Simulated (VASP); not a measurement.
# HF in VASP: further runs, part 2 of 2

VASP 6.6.1. Earlier steps stand in the parts before.

## (5) Single point, PBE

INCAR

```
  PREC = Accurate
  ENCUT = 520
  EDIFF = 1E-6
  ISMEAR = -1
  SIGMA = 0.02
  LREAL = Auto
  LASPH = T
  NELM = 60
  ALGO = Normal
  ISIF = 2
  LWAVE = F
  LCHARG = F
  GGA = PE
  NBANDS = 46
```

KPOINTS

```
regular mesh
0
Gamma
  1 1 1
```

POSCAR

```
HF
1.0
    6.4792240000      0.0000000000      0.0000000000
    0.0000000000      6.4792240000      0.0000000000
    0.0000000000      0.0000000000      6.4792240000
F H
8 8
Direct
   -0.0099857637      0.2169395594      0.1552963750
    0.7951878188      0.5950403937      0.2999587605
    0.7071371510      1.0871363608      0.9630474267
    0.3867592786      0.7617887574      1.0993446129
    0.2406306681      0.8271052212      0.4398520564
    0.8509661033      0.7977035522      0.6247816096
    1.0395843700      0.3463532053      0.5574432988
    0.3266903567      0.9478141210      0.7835351888
   -0.0412086386      0.1717643965      0.2959613682
    0.8465828624      0.4531715526      0.2999433265
    0.6997442904      0.9523208335      0.9061270300
    0.3686398248      0.8470458808      0.9874484969
    0.3025979654      0.8305161235      0.2944334075
    0.8862635402      0.6734911465      0.5348480003
    1.0869974553      0.2662664541      0.6528713932
    0.2507090355      0.9095688002      0.6658667766
```

Potentials or basis: VASP PAW PBE potentials, release 64 (F, H).

Command:

```console
> cat potpaw_PBE.64/F/POTCAR potpaw_PBE.64/H/POTCAR > POTCAR
> mpirun -np 1 vasp_gam > vasp.out
```

OUTCAR:

```text
PREC = Accurate
   ENCUT = 520
   EDIFF = 1E-6
   ISMEAR = -1
   LREAL = Auto
   LASPH = T
   NELM = 60
   ISIF = 2
   GGA = PE

 ion  position               nearest neighbor table
   1  0.990  0.217  0.155-   9 0.98
   2  0.795  0.595  0.300-  10 0.98
   3  0.707  0.087  0.963-  11 0.95
   4  0.387  0.762  0.099-  12 0.92
   5  0.241  0.827  0.440-  13 1.02
   6  0.851  0.798  0.625-  14 1.02
[... 8 lines left out ...]
  15  0.087  0.266  0.653-   7 0.86
  16  0.251  0.910  0.666-   8 0.94

  LATTYP: Found a simple cubic cell.
 ALAT       =     6.4792240000

  Lattice vectors:

 A1 = (   6.4792240000,   0.0000000000,   0.0000000000)
 A2 = (   0.0000000000,   6.4792240000,   0.0000000000)
 A3 = (   0.0000000000,   0.0000000000,   6.4792240000)

Analysis of symmetry for initial positions (statically):
=====================================================================
 Subroutine PRICEL returns:
 Original cell was already a primitive cell.

 Routine SETGRP: Setting up the symmetry group for a
 simple cubic supercell.

 Subroutine GETGRP returns: Found  1 space group operations
 (whereof  1 operations were pure point group operations)
 out of a pool of 48 trial point group operations.

The static configuration has the point symmetry C_1 .

Analysis of symmetry for dynamics (positions and initial velocities):
=====================================================================
 Subroutine PRICEL returns:
 Original cell was already a primitive cell.

 Routine SETGRP: Setting up the symmetry group for a
 simple cubic supercell.

 Subroutine GETGRP returns: Found  1 space group operations
 (whereof  1 operations were pure point group operations)
 out of a pool of 48 trial point group operations.

The dynamic configuration has the point symmetry C_1 .

 Subroutine INISYM returns: Found  1 space group operations
 (whereof  1 operations are pure point group operations),
 and found     1 'primitive' translations

----------------------------------------------------------------------------------------

                                     Primitive cell

  volume of cell :     272.0001

  direct lattice vectors                    reciprocal lattice vectors
     6.479224000  0.000000000  0.000000000     0.154339470  0.000000000  0.000000000
     0.000000000  6.479224000  0.000000000     0.000000000  0.154339470  0.000000000
     0.000000000  0.000000000  6.479224000     0.000000000  0.000000000  0.154339470

  length of vectors
     6.479224000  6.479224000  6.479224000     0.154339470  0.154339470  0.154339470

  position of ions in fractional coordinates (direct lattice)
     0.990014236  0.216939559  0.155296375
     0.795187819  0.595040394  0.299958760
     0.707137151  0.087136361  0.963047427
     0.386759279  0.761788757  0.099344613
     0.240630668  0.827105221  0.439852056
     0.850966103  0.797703552  0.624781610
[... 8 lines left out ...]
     0.086997455  0.266266454  0.652871393
     0.250709036  0.909568800  0.665866777

  ion indices of the primitive-cell ions
   primitive index   ion index
                 1           1
                 2           2
                 3           3
                 4           4
                 5           5
                 6           6
[... 8 lines left out ...]
                15          15
                16          16

----------------------------------------------------------------------------------------

 KPOINTS: regular mesh

Automatic generation of k-mesh.
 Grid dimensions read from file:
 generate k-points for:    1    1    1

 Generating k-lattice:

  Cartesian coordinates                     Fractional coordinates (reciprocal lattice)
     0.154339470  0.000000000  0.000000000     1.000000000  0.000000000  0.000000000
     0.000000000  0.154339470  0.000000000     0.000000000  1.000000000  0.000000000
     0.000000000  0.000000000  0.154339470     0.000000000  0.000000000  1.000000000

  Length of vectors
     0.154339470  0.154339470  0.154339470

  Shift w.r.t. Gamma in fractional coordinates (k-lattice)
     0.000000000  0.000000000  0.000000000

 Subroutine IBZKPT returns following result:
 ===========================================

 Found      1 irreducible k-points:

 Following reciprocal coordinates:
            Coordinates               Weight
  0.000000  0.000000  0.000000      1.000000
   k-points           NKPTS =      1   k-points in BZ     NKDIM =      1   number of bands    NBANDS=     46
   number of dos      NEDOS =    301   number of ions     NIONS =     16
   total plane-waves  NPLWV = 110592
   dimension x,y,z NGX =    48 NGY =   48 NGZ =   48
   dimension x,y,z NGXF=    96 NGYF=   96 NGZF=   96
   ions per type =               8   8
   NGX,Y,Z   is equivalent  to a cutoff of  12.32, 12.32, 12.32 a.u.
   NGXF,Y,Z  is equivalent  to a cutoff of  24.63, 24.63, 24.63 a.u.
 SYSTEM =  unknown system
   PREC   = accura    normal or accurate (medium, high low for compatibility)
   ISTART =      0    job   : 0-new  1-cont  2-samecut
   ICHARG =      2    charge: 1-file 2-atom 10-const
   ISPIN  =      1    spin polarized calculation?
   LNONCOLLINEAR =      F non collinear calculations
   LSORBIT =      F    spin-orbit coupling
   LASPH  =      T    aspherical Exc in radial PAW
   ENCUT  =  520.0 eV  38.22 Ry    6.18 a.u.  12.05 12.05 12.05*2*pi/ulx,y,z
   NELM   =     60;   NELMIN=  2; NELMDL= -5     # of ELM steps
   EDIFF  = 0.1E-05   stopping-criterion for ELM
   LREAL  =      T    real-space projection
   EDIFFG = 0.1E-04   stopping-criterion for IOM
   NSW    =      0    number of steps for IOM
   IBRION =     -1    ionic relax: 0-MD 1-quasi-New 2-CG
   NFREE  =      0    steps in history (QN), initial steepest desc. (CG)
   ISIF   =      2    stress and relaxation
   ISYM   =      2    0-nonsym 1-usesym 2-fastsym
   POTIM  = 0.5000    time-step for ionic-motion
   TEBEG  =    0.0;   TEEND  =   0.0 temperature during run
   PSTRESS=    0.0 pullay stress
   NELECT =      64.0000    total number of electrons
   NUPDOWN=      -1.0000    fix difference up-down
   EMIN   =  10.00;   EMAX   =-10.00  energy-range for DOS
   EFERMI =   0.00;   METHOD = LEGACY
   ISMEAR =    -1;   SIGMA  =   0.02  broadening in eV -4-tet -1-fermi 0-gaus
   EFERMI_NEDOS =   21; number of points for ismear=-14 and -15
   IALGO  =     38    algorithm
   IMIX   =      4    mixing-type and parameters
     AMIX     =   0.40;   BMIX     =  1.00
     AMIX_MAG =   1.60;   BMIX_MAG =  1.00
  volume/ion in A,a.u.               =      17.00       114.72
  Fermi-wavevector in a.u.,A,eV,Ry     =   1.010676  1.909900 13.897880  1.021465
  Thomas-Fermi vector in A             =   2.143679
   LORBIT       =      0    0 simple, 1 ext, 2 COOP (PROOUT), +10 PAW based schemes
   GGA     = PE    functional components
   LHFCALC =     F    Hartree Fock is set to
   AEXX    =    0.0000 exact exchange contribution
   IVDW    =     0    specifies the selected vdW correction
   LEPSILON=     F    determine dielectric tensor
   LRPA    =     F    only Hartree local field effects (RPA)
 non-spin polarized calculation
  energy-cutoff  :      520.00
  volume of cell :      272.00
 maximum number of plane-waves:      3625
   NGX = 25   NGY = 25   NGZ = 25

 number of electron      63.9999989 magnetization

 Free energy of the ion-electron system (eV)
  ---------------------------------------------------
  ext. energy  EPLUGINS =         0.00000000
  ---------------------------------------------------
  free energy    TOTEN  =       -64.17249077 eV

  energy without entropy =      -64.17249077  energy(sigma->0) =      -64.17249077

 E-fermi :  -5.9709     XC(G=0):  -5.5460

 val. band max:       -6.4607268060   @ k =   0.0000   0.0000   0.0000
 cond. band min:      -0.3064376334   @ k =   0.0000   0.0000   0.0000
 fundamental gap:      6.1542891725
 Fermi energy:        -5.9708727127

 k-point     1 :       0.0000    0.0000    0.0000
  band No.  band energies     occupation
      1     -29.5453      2.00000
      2     -29.1950      2.00000
      3     -28.4839      2.00000
      4     -28.0215      2.00000
      5     -27.7414      2.00000
      6     -27.3507      2.00000
[... 36 lines left out ...]
     43       6.1316      0.00000
     44       6.5001      0.00000
 [bands above 44 left out]

------------------------ aborting loop because EDIFF is reached ----------------------------------------

  FORCE on cell =-STRESS in cart. coord.  units (eV):
  Direction    XX          YY          ZZ          XY          YZ          ZX
  --------------------------------------------------------------------------------------
  -------------------------------------------------------------------------------------
  Total        1.1175946      0.1590134      2.9982454      0.3377069     -3.2983471      4.2430340
  in kB        6.5830310      0.9366458     17.6607350      1.9892140    -19.4284413     24.9929841
  external PRESSURE =       8.3934706 kB  Pullay stress =       0.0000000 kB

 VOLUME and BASIS-vectors are now :
 -----------------------------------------------------------------------------
  energy-cutoff  :      520.00
  volume of cell :      272.00
      direct lattice vectors                 reciprocal lattice vectors
     6.479224000  0.000000000  0.000000000     0.154339470  0.000000000  0.000000000
     0.000000000  6.479224000  0.000000000     0.000000000  0.154339470  0.000000000
     0.000000000  0.000000000  6.479224000     0.000000000  0.000000000  0.154339470

 POSITION                                       TOTAL-FORCE (eV/Angst)
 -----------------------------------------------------------------------------------
      6.41452      1.40560      1.00620        -0.060290     -0.059312      2.048505
      5.15220      3.85540      1.94350         0.564198     -1.515948      0.163475
      4.58170      0.56458      6.23980        -0.485450     -0.648761     -0.421943
      2.50590      4.93580      0.64368         0.482229     -1.587457      2.437671
      1.55910      5.35900      2.84990         0.155499      0.145851     -1.383151
      5.51360      5.16850      4.04810         0.697819     -1.712464     -0.809807
[... 8 lines left out ...]
      0.56368      1.72520      4.23010         2.059953     -3.481939      4.412991
      1.62440      5.89330      4.31430        -0.184750     -0.743578     -1.254820
 -----------------------------------------------------------------------------------
    total drift:                                0.003490     -0.003517      0.006687

  FREE ENERGIE OF THE ION-ELECTRON SYSTEM (eV)
  ---------------------------------------------------
  free  energy   TOTEN  =       -64.1724907665 eV

  energy  without entropy=      -64.1724907665  energy(sigma->0) =      -64.17249077
```

It took 42 s on 1 thread of Intel Xeon Platinum 8375C at 2.90GHz (Ice Lake), shared host; peak memory 0.29 GiB.

What came out:

- Free energy: -64.1725 eV
- Pressure: 0.8 GPa
- Largest force: 5.987 eV/Å

Forces on the atoms (eV/Å):
```
F   -0.060 -0.059  2.049
F    0.564 -1.516  0.163
F   -0.485 -0.649 -0.422
F    0.482 -1.587  2.438
F    0.155  0.146 -1.383
F    0.698 -1.712 -0.810
F   -2.089  3.397 -4.230
F    0.396  1.066  1.046
H    0.586  0.169 -1.523
H   -0.390  1.282 -0.565
H    0.188  0.372 -0.048
H   -0.622  1.419 -2.224
H   -0.383 -0.339  1.242
H   -0.914  2.237  1.109
H    2.060 -3.482  4.413
H   -0.185 -0.744 -1.255
```

Caveat: the k points lie up to 0.97 Å⁻¹ apart, too coarse for converged energies, forces and pressures.

## (6) Single point, PBE

INCAR

```
ALGO = Normal
EDIFF = 1E-7
ENCUT = 520
GGA = PE
ISIF = 2
ISMEAR = -1
LASPH = T
LCHARG = F
LREAL = Auto
LWAVE = F
NBANDS = 46
NELM = 80
PREC = Accurate
SIGMA = 0.02
```

KPOINTS

```
k-points
0
Gamma
  1 1 1
```

POSCAR

```
HF
1.0
    6.4792240000      0.0000000000      0.0000000000
    0.0000000000      6.4792240000      0.0000000000
    0.0000000000      0.0000000000      6.4792240000
F H
8 8
Direct
    0.0248640887      0.2904668831      0.1639239514
    0.7685796941      0.5863819494      0.3431429443
    0.6664532666      1.0641860815      0.9277345559
    0.3592251171      0.6967655386      1.0410351610
    0.2455849651      0.7706015412      0.4169172111
    0.8813864129      0.7984752495      0.6963025202
    1.0758541455      0.3638553012      0.5986210694
    0.3178621390      1.0061081389      0.7408603252
    0.1490610604      0.2402293855      0.2083274170
    0.8093098803      0.4730813443      0.2677018112
    0.6896350551      0.9427672203      0.8451475053
    0.3346697074      0.8006205681      0.9444958223
    0.3122287484      0.7489940153      0.2989864218
    0.8527101394      0.6928144481      0.5930031127
    0.9734190391      0.3405346072      0.7109956377
    0.2261073240      0.9221165991      0.6692468110
```

Potentials or basis: VASP PAW PBE potentials, release 64 (F, H).

Command:

```console
> cat potpaw_PBE.64/F/POTCAR potpaw_PBE.64/H/POTCAR > POTCAR
> mpirun -np 1 vasp_gam > vasp.out
```

Wall time 38 s (1 thread of Intel Xeon Platinum 8375C at 2.90GHz (Ice Lake), shared host); peak memory 0.29 GiB.

The run converged. Its results:

- Free energy: -64.5416 eV
- Pressure: 0.6 GPa
- Largest force: 4.168 eV/Å

Forces in eV/Å, atoms in the order of the input:
```
F   -1.511  0.531 -0.767
F   -0.709  1.343  0.919
F    0.221 -0.532 -0.257
F    0.213 -0.821  0.705
F   -2.035  0.668  3.576
F   -0.266 -0.811 -0.556
F   -1.782 -0.268  1.910
F    0.378  0.108  0.994
H    1.339 -0.473  0.654
H    0.825 -1.289 -0.646
H    0.152  0.709  0.343
H   -0.059  1.052 -0.792
H    1.904 -0.674 -3.643
H    0.241  0.720  0.274
H    1.735  0.183 -1.712
H   -0.646 -0.448 -1.001
```

Stress tensor (GPa, compression positive):
```
 0.60 -0.71  0.60
-0.71  0.18  0.23
 0.60  0.23  1.12
```

Levels at points of the mesh, in eV from the Fermi level:
| k point | band 28 | band 29 | band 30 | band 31 | band 32 | band 33 | band 34 | band 35 | band 36 | band 37 |
| --- | --- | --- | --- | --- | --- | --- | --- | --- | --- | --- |
| (0.00, 0.00, 0.00) | -1.16 | -0.96 | -0.89 | -0.65 | -0.50 | 5.79 | 8.37 | 8.77 | 9.35 | 10.10 |

Caveat: the k points lie up to 0.97 Å⁻¹ apart, too coarse for converged energies, forces and pressures; the atoms stand as in a frame of molecular dynamics.

## (7) Overview

```tsv
cell	pressure (GPa)	largest force (eV/Å)
as given, atomic positions A	-0.2	0.33
as given, atomic positions B	0.1	3.25
as given, atomic positions C	-1.1	4.94
as given, atomic positions D	0.8	5.99
as given, atomic positions E	0.6	4.17
```

Alike in all rows: task single point; level PBE; potentials or basis VASP PAW PBE potentials, release 64 (F, H); no spin polarisation; k mesh 1 × 1 × 1; cutoff (eV) 520; smearing fermi-dirac 0.02 eV.

Caveats: all runs use coarse meshes; the atoms stand as in a frame of molecular dynamics (at least some runs).

Total energies depend on the potentials used, so only differences within one code and one set of settings carry meaning.
